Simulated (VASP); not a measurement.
Write the native input for VASP 6.6.1 that does the following.

```
Task                   : relaxation of shape and atoms at fixed volume
Functional             : PBE
Potentials or basis    : VASP PAW PBE potentials, release 64 (Fe)
Cutoff                 : 600 eV
k mesh                 : 21 × 21 × 12
Occupations            : gaussian, width 0.1 eV
Spin                   : no spin polarisation
Dipole correction      : no
Further INCAR settings : ALGO = Normal; EDIFF = 1e-06; IBRION = 2; EDIFFG = -0.01; NSW = 50; ISIF = 4
```

The structure of Fe lies in POSCAR:

```
Fe
1.0
    2.5411690674      0.0000000000      0.0000000000
   -1.2705845337      2.2007169676      0.0000000000
    0.0000000000      0.0000000000      4.0120369848
Fe
2
Direct
    0.3333333333      0.6666666667      0.2500000000
    0.6666666667      0.3333333333      0.7500000000
```

This isn't the form of Fe at room conditions, which is bcc.

The input as run:

INCAR

```
PREC = Accurate ; ENCUT = 600
EDIFF = 1E-6 ; ISMEAR = 0
SIGMA = 0.1 ; LREAL = False
LASPH = True ; NELM = 80
ALGO = Normal ; ISIF = 4
LWAVE = False ; LCHARG = False
GGA = PE ; IBRION = 2
NSW = 50 ; EDIFFG = -0.01
```

KPOINTS

```
Automatic mesh
0
Gamma
  21 21 12
```

Potentials or basis: VASP PAW PBE potentials, release 64 (Fe).

The run is started by

```sh
$ cat potpaw_PBE.64/Fe/POTCAR > POTCAR
$ mpirun -np 1 vasp_std > vasp.out
```

Results of the run:

```
Energy gained by relaxing : 0.0 meV/atom
Ionic steps               : 2
Pressure after relaxing   : -22.5 GPa
Band gap on the k mesh    : zero (bands 8 and 9 overlap by 1.63 eV)
```

Caveat: the run has no spin polarisation.

Wall time 50 s on 1 thread of Intel(R) Xeon(R) 6975P-C (Granite Rapids) (shared host), peak memory 0.22 GiB.
